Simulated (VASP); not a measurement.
Crystal: KNbO3.

```
K Nb O
1.0
     3.99600    0.00000    0.00000
     0.00000    3.99600    0.00000
     0.00000    0.00000    4.06300
K Nb O
1 1 3
Cartesian
  0.0000 0.0000 0.0731
  1.9980 1.9980 2.0315
  1.9980 1.9980 0.1788
  1.9980 0.0000 2.1940
  0.0000 1.9980 2.1940
```

Base run:

```yaml
Program: VASP 6.6.1
Functional: RPBE
Potentials_or_basis: VASP PAW PBE potentials, release 64 (K_sv, Nb_sv, O)
Cutoff: 600 eV
k_mesh: 6 × 6 × 6
Occupations: fermi-dirac, width 0.05 eV
Spin: no spin polarisation
```

Its results: band gap on the k mesh 1.60 eV (least direct gap 2.45 eV); pressure 7.1 GPa; largest force 0.131 eV/Å.

Problem. The run is repeated on the same cell with these changes: functional from RPBE to BLYP. What comes out?

Solution. Band gap on the k mesh 1.62 eV (least direct gap 2.47 eV); pressure 8.0 GPa; largest force 0.401 eV/Å.

Caveats: the cell stands under pressure; the PAW data sets were made with another functional, which shifts forces and pressure a little.

A k mesh can miss the band edges.

Wall-clock times with 5 atoms in the input: RPBE single point, 78 s; BLYP single point, 91 s. They ran on one MPI rank of Intel Xeon Platinum 8259CL (Skylake/Cascade Lake). Launch command: `mpirun -np 1 vasp_std > vasp.out`. This isn't a like-for-like benchmark. The hosts were shared with other jobs.
